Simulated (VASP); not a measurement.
Here is a VASP 6.6.1 calculation.

INCAR

```
SYSTEM = Mn
PREC = Accurate ; ENCUT = 520
EDIFF = 1E-7 ; ISMEAR = -1
SIGMA = 0.1 ; LREAL = .FALSE.
LASPH = .TRUE. ; NELM = 60
ALGO = Normal ; ISIF = 2
LWAVE = .FALSE. ; LCHARG = .FALSE.
GGA = PE ; NBANDS = 20
```

KPOINTS

```
Automatic mesh
0
G
  24 24 13
  0 0 0
```

POSCAR

```
Mn
1.0
    2.4154395937      0.0000000000      0.0000000000
   -1.2077197968      2.0918320495      0.0000000000
    0.0000000000      0.0000000000      3.9034353043
Mn
2
Direct
    0.3333333333      0.6666666667      0.2500000000
    0.6666666667      0.3333333333      0.7500000000
```

Potentials or basis: VASP PAW PBE potentials, release 64 (Mn_pv).

The run is started by

```console
$ cat potpaw_PBE.64/Mn_pv/POTCAR > POTCAR
$ mpirun -np 1 vasp_std > vasp.out
```

Problem. Estimate the pressure.

Solution. 28.0 GPa.

Problem. Estimate the band gap on the k mesh.

Solution. Zero (bands 13 and 14 overlap by 2.37 eV).

Stress tensor (GPa, compression positive):
```
28.01  0.00  0.00
 0.00 28.01  0.00
 0.00  0.00 27.86
```

Caveat: the cell stands under pressure; the run has no spin polarisation. Spin polarisation is off, so any magnetic state and its effect on volume and gap are missing.

The PBE single point behind this (2 atoms in its input) took 52 s on one MPI rank of Intel Xeon 6975P-C (Granite Rapids). The host was shared, so the time is rough.
